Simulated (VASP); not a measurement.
# AcSb (F-43m) in VASP: a series of runs, part 2 of 2

VASP 6.6.1.

## 4. Single point, LDA

This run uses another cell than the first one, of 51.16 Å³/atom.

Input file INCAR:

```
PREC = Accurate ; ENCUT = 500
EDIFF = 1E-6 ; ISMEAR = 0
SIGMA = 0.05 ; LREAL = F
LASPH = T ; NELM = 200
ALGO = Normal ; ISIF = 2
LWAVE = F ; LCHARG = T
LELF = T ; LVHAR = T
NBANDS = 15 ; GGA_COMPAT = F
LMAXMIX = 6
```

Input file KPOINTS:

```
Automatic mesh
0
Gamma
  6 6 6
```

Input file POSCAR:

```
AcSb
1.0
    0.0000000000      3.7124103025      3.7124103025
    3.7124103025      0.0000000000      3.7124103025
    3.7124103025      3.7124103025      0.0000000000
Ac Sb
1 1
Direct
    0.0000000000      0.0000000000      0.0000000000
    0.2500000000      0.2500000000      0.2500000000
```

Potentials or basis: VASP PAW LDA potentials, release 64 (Ac, Sb).

Run with:

```sh
$ cat potpaw_LDA.64/Ac/POTCAR potpaw_LDA.64/Sb/POTCAR > POTCAR
$ mpirun -np 1 vasp_std > vasp.out
```

OUTCAR:

```text
PREC = Accurate
   ENCUT = 500
   EDIFF = 1E-6
   ISMEAR = 0
   LREAL = F
   LASPH = T
   NELM = 200
   ISIF = 2

 ion  position               nearest neighbor table
   1  0.000  0.000  0.000-   2 3.22   2 3.22   2 3.22   2 3.22
   2  0.250  0.250  0.250-   1 3.22   1 3.22   1 3.22   1 3.22

  LATTYP: Found a face centered cubic cell.
 ALAT       =     7.4248206050

  Lattice vectors:

 A1 = (   0.0000000000,   3.7124103025,   3.7124103025)
 A2 = (   3.7124103025,   0.0000000000,   3.7124103025)
 A3 = (   3.7124103025,   3.7124103025,   0.0000000000)

Analysis of symmetry for initial positions (statically):
=====================================================================
 Subroutine PRICEL returns:
 Original cell was already a primitive cell.

 Routine SETGRP: Setting up the symmetry group for a
 face centered cubic supercell.

 Subroutine GETGRP returns: Found 24 space group operations
 (whereof 24 operations were pure point group operations)
 out of a pool of 48 trial point group operations.

The static configuration has the point symmetry T_d .

Analysis of symmetry for dynamics (positions and initial velocities):
=====================================================================
 Subroutine PRICEL returns:
 Original cell was already a primitive cell.

 Routine SETGRP: Setting up the symmetry group for a
 face centered cubic supercell.

 Subroutine GETGRP returns: Found 24 space group operations
 (whereof 24 operations were pure point group operations)
 out of a pool of 48 trial point group operations.

The dynamic configuration has the point symmetry T_d .

 Subroutine INISYM returns: Found 24 space group operations
 (whereof 24 operations are pure point group operations),
 and found     1 'primitive' translations

----------------------------------------------------------------------------------------

                                     Primitive cell

  volume of cell :     102.3288

  direct lattice vectors                    reciprocal lattice vectors
     0.000000000  3.712410302  3.712410302    -0.134683389  0.134683389  0.134683389
     3.712410302  0.000000000  3.712410302     0.134683389 -0.134683389  0.134683389
     3.712410302  3.712410302  0.000000000     0.134683389  0.134683389 -0.134683389

  length of vectors
     5.250140999  5.250140999  5.250140999     0.233278472  0.233278472  0.233278472

  position of ions in fractional coordinates (direct lattice)
     0.000000000  0.000000000  0.000000000
     0.250000000  0.250000000  0.250000000

  ion indices of the primitive-cell ions
   primitive index   ion index
                 1           1
                 2           2

----------------------------------------------------------------------------------------

 KPOINTS: Automatic mesh

Automatic generation of k-mesh.
 Grid dimensions read from file:
 generate k-points for:    6    6    6

 Generating k-lattice:

  Cartesian coordinates                     Fractional coordinates (reciprocal lattice)
    -0.022447231  0.022447231  0.022447231     0.166666667  0.000000000  0.000000000
     0.022447231 -0.022447231  0.022447231     0.000000000  0.166666667  0.000000000
     0.022447231  0.022447231 -0.022447231     0.000000000  0.000000000  0.166666667

  Length of vectors
     0.038879745  0.038879745  0.038879745

  Shift w.r.t. Gamma in fractional coordinates (k-lattice)
     0.000000000  0.000000000  0.000000000

 Subroutine IBZKPT returns following result:
 ===========================================

 Found     16 irreducible k-points:

 Following reciprocal coordinates:
            Coordinates               Weight
  0.000000  0.000000  0.000000      1.000000
  0.166667  0.000000  0.000000      8.000000
  0.333333  0.000000  0.000000      8.000000
  0.500000  0.000000  0.000000      4.000000
  0.166667  0.166667  0.000000      6.000000
  0.333333  0.166667  0.000000     24.000000
[... 8 lines left out ...]
 -0.333333  0.333333  0.166667     24.000000
 -0.333333  0.500000  0.166667     12.000000
   k-points           NKPTS =     16   k-points in BZ     NKDIM =     16   number of bands    NBANDS=     15
   number of dos      NEDOS =    301   number of ions     NIONS =      2
   total plane-waves  NPLWV =  64000
   dimension x,y,z NGX =    40 NGY =   40 NGZ =   40
   dimension x,y,z NGXF=    80 NGYF=   80 NGZF=   80
   ions per type =               1   1
   NGX,Y,Z   is equivalent  to a cutoff of  12.67, 12.67, 12.67 a.u.
   NGXF,Y,Z  is equivalent  to a cutoff of  25.33, 25.33, 25.33 a.u.
 SYSTEM =  unknown system
   PREC   = accura    normal or accurate (medium, high low for compatibility)
   ISTART =      0    job   : 0-new  1-cont  2-samecut
   ICHARG =      2    charge: 1-file 2-atom 10-const
   ISPIN  =      1    spin polarized calculation?
   LNONCOLLINEAR =      F non collinear calculations
   LSORBIT =      F    spin-orbit coupling
   LASPH  =      T    aspherical Exc in radial PAW
   ENCUT  =  500.0 eV  36.75 Ry    6.06 a.u.   9.57  9.57  9.57*2*pi/ulx,y,z
   NELM   =    200;   NELMIN=  2; NELMDL= -5     # of ELM steps
   EDIFF  = 0.1E-05   stopping-criterion for ELM
   LREAL  =      F    real-space projection
   EDIFFG = 0.1E-04   stopping-criterion for IOM
   NSW    =      0    number of steps for IOM
   IBRION =     -1    ionic relax: 0-MD 1-quasi-New 2-CG
   NFREE  =      0    steps in history (QN), initial steepest desc. (CG)
   ISIF   =      2    stress and relaxation
   ISYM   =      2    0-nonsym 1-usesym 2-fastsym
   POTIM  = 0.5000    time-step for ionic-motion
   TEBEG  =    0.0;   TEEND  =   0.0 temperature during run
   PSTRESS=    0.0 pullay stress
   NELECT =      16.0000    total number of electrons
   NUPDOWN=      -1.0000    fix difference up-down
   EMIN   =  10.00;   EMAX   =-10.00  energy-range for DOS
[... 5 lines left out ...]
     AMIX     =   0.40;   BMIX     =  1.00
     AMIX_MAG =   1.60;   BMIX_MAG =  1.00
  volume/ion in A,a.u.               =      51.16       345.27
  Fermi-wavevector in a.u.,A,eV,Ry     =   0.881960  1.666663 10.583337  0.777853
  Thomas-Fermi vector in A             =   2.002527
   LORBIT       =      0    0 simple, 1 ext, 2 COOP (PROOUT), +10 PAW based schemes
   GGA     = CA    functional components
   LHFCALC =     F    Hartree Fock is set to
   AEXX    =    0.0000 exact exchange contribution
   IVDW    =     0    specifies the selected vdW correction
   LEPSILON=     F    determine dielectric tensor
   LRPA    =     F    only Hartree local field effects (RPA)
 non-spin polarized calculation
 Gauss-broadening in eV      SIGMA  =   0.05
  energy-cutoff  :      500.00
  volume of cell :      102.33
 maximum number of plane-waves:      2637
 NGX is ok and might be reduce to    40
   NGX = 19   NGY = 19   NGZ = 19

 number of electron      15.9999999 magnetization

 Free energy of the ion-electron system (eV)
  ---------------------------------------------------
  ext. energy  EPLUGINS =         0.00000000
  ---------------------------------------------------
  free energy    TOTEN  =       -10.67202147 eV

  energy without entropy =      -10.67202147  energy(sigma->0) =      -10.67202147

 E-fermi :   3.0749     XC(G=0):  -8.0532

 val. band max:        2.7981566274   @ k =  -0.3333   0.5000   0.1667
 cond. band min:       4.0261266344   @ k =  -0.3333   0.5000   0.1667
 fundamental gap:      1.2279700069
 Fermi energy:         3.0748713697

 k-point     1 :       0.0000    0.0000    0.0000
  band No.  band energies     occupation
      1     -32.1852      2.00000
      2     -11.9331      2.00000
      3     -11.9331      2.00000
      4     -11.9331      2.00000
      5      -5.2464      2.00000
      6       1.7884      2.00000
      7       1.7884      2.00000
      8       1.7884      2.00000
      9       4.0819      0.00000
     10       5.4662      0.00000
     11       5.4662      0.00000
     12       7.0995      0.00000
     13       7.0995      0.00000
     14       7.0995      0.00000
     15       8.3068      0.00000
[... 253 lines left out ...]
 k-point    16 :      -0.3333    0.5000    0.1667
  band No.  band energies     occupation
      1     -32.1814      2.00000
      2     -12.1156      2.00000
      3     -12.0051      2.00000
      4     -11.9889      2.00000
      5      -4.4878      2.00000
      6       1.1596      2.00000
      7       2.1290      2.00000
      8       2.7982      2.00000
      9       4.0261      0.00000
     10       5.3368      0.00000
     11       6.0839      0.00000
     12       6.4859      0.00000
     13       7.4484      0.00000
     14       7.7334      0.00000
     15       7.8153      0.00000

------------------------ aborting loop because EDIFF is reached ----------------------------------------

  FORCE on cell =-STRESS in cart. coord.  units (eV):
  Direction    XX          YY          ZZ          XY          YZ          ZX
  --------------------------------------------------------------------------------------
  -------------------------------------------------------------------------------------
  Total       -0.4780989     -0.4780989     -0.4780989     -0.0000000     -0.0000000      0.0000000
  in kB       -7.4856664     -7.4856664     -7.4856664     -0.0000000     -0.0000000      0.0000000
  external PRESSURE =      -7.4856664 kB  Pullay stress =       0.0000000 kB

 VOLUME and BASIS-vectors are now :
 -----------------------------------------------------------------------------
  energy-cutoff  :      500.00
  volume of cell :      102.33
      direct lattice vectors                 reciprocal lattice vectors
     0.000000000  3.712410302  3.712410302    -0.134683389  0.134683389  0.134683389
     3.712410302  0.000000000  3.712410302     0.134683389 -0.134683389  0.134683389
     3.712410302  3.712410302  0.000000000     0.134683389  0.134683389 -0.134683389

 POSITION                                       TOTAL-FORCE (eV/Angst)
 -----------------------------------------------------------------------------------
      0.00000      0.00000      0.00000        -0.000000     -0.000000     -0.000000
      1.85621      1.85621      1.85621         0.000000      0.000000      0.000000
 -----------------------------------------------------------------------------------
    total drift:                                0.000000      0.000000      0.000000

  FREE ENERGIE OF THE ION-ELECTRON SYSTEM (eV)
  ---------------------------------------------------
  free  energy   TOTEN  =       -10.6720214676 eV

  energy  without entropy=      -10.6720214676  energy(sigma->0) =      -10.67202147
```

OSZICAR:

```text
N       E                     dE             d eps       ncg     rms          rms(c)
DAV:   1     0.117867457727E+03    0.11787E+03   -0.55490E+03   480   0.850E+02
DAV:   2     0.126498332632E+01   -0.11660E+03   -0.11141E+03   535   0.194E+02
DAV:   3    -0.105214373636E+02   -0.11786E+02   -0.11573E+02   728   0.658E+01
DAV:   4    -0.113595896434E+02   -0.83815E+00   -0.83607E+00   907   0.177E+01
DAV:   5    -0.113690085772E+02   -0.94189E-02   -0.94178E-02   701   0.160E+00    0.121E+01
DAV:   6    -0.107647615147E+02    0.60425E+00   -0.95358E-01   648   0.358E+00    0.746E+00
DAV:   7    -0.106809635498E+02    0.83798E-01   -0.68373E-01   700   0.336E+00    0.175E+00
DAV:   8    -0.106734680743E+02    0.74955E-02   -0.14586E-01   634   0.170E+00    0.312E-01
DAV:   9    -0.106718198030E+02    0.16483E-02   -0.11283E-02   690   0.571E-01    0.156E-01
DAV:  10    -0.106720095549E+02   -0.18975E-03   -0.11743E-03   724   0.164E-01    0.107E-01
DAV:  11    -0.106720195853E+02   -0.10030E-04   -0.22623E-04   730   0.789E-02    0.234E-02
DAV:  12    -0.106720210531E+02   -0.14679E-05   -0.18430E-05   696   0.254E-02    0.168E-02
DAV:  13    -0.106720214676E+02   -0.41441E-06   -0.52182E-06   721   0.142E-02
   1 F= -.10672021E+02 E0= -.10672021E+02  d E =-.789870E-16
```

Wall time 25 s (1 thread of Intel Xeon Platinum 8259CL at 2.50GHz (Skylake/Cascade Lake), shared host); peak memory 0.21 GiB.

Results:

```yaml
Free_energy: -10.6720 eV
Pressure: -0.7 GPa
Band_gap_on_the_k_mesh: 1.23 eV
```

Caveat: spin-orbit coupling is left out, which moves the levels of the heavy elements. A k mesh can miss the band edges.

## 5. Overview

| level | potentials or basis | cell | gap on the mesh (eV) | pressure (GPa) |
| --- | --- | --- | --- | --- |
| PBEsol | VASP PAW PBE potentials, release 64 (Ac, Sb) | a = 5.179 Å, angles 60.0°, 2 atoms | 1.21 | 1.5 |
| PBEsol | VASP PAW PBE potentials, release 64 (Ac, Sb) | a = 5.250 Å, angles 60.0°, 2 atoms | 1.26 | 0.1 |
| LDA | VASP PAW LDA potentials, release 64 (Ac, Sb) | a = 5.250 Å, angles 60.0°, 2 atoms | 1.23 | -0.7 |

Alike in all rows: task single point; no spin polarisation; k mesh 6 × 6 × 6; cutoff (eV) 500; smearing gaussian 0.05 eV.

Caveats: spin-orbit coupling is left out, which moves the levels of the heavy elements; the PAW data sets were made with another functional, which shifts forces and pressure a little (at least some runs).

Absolute energies hang on the potentials; compare differences alone.
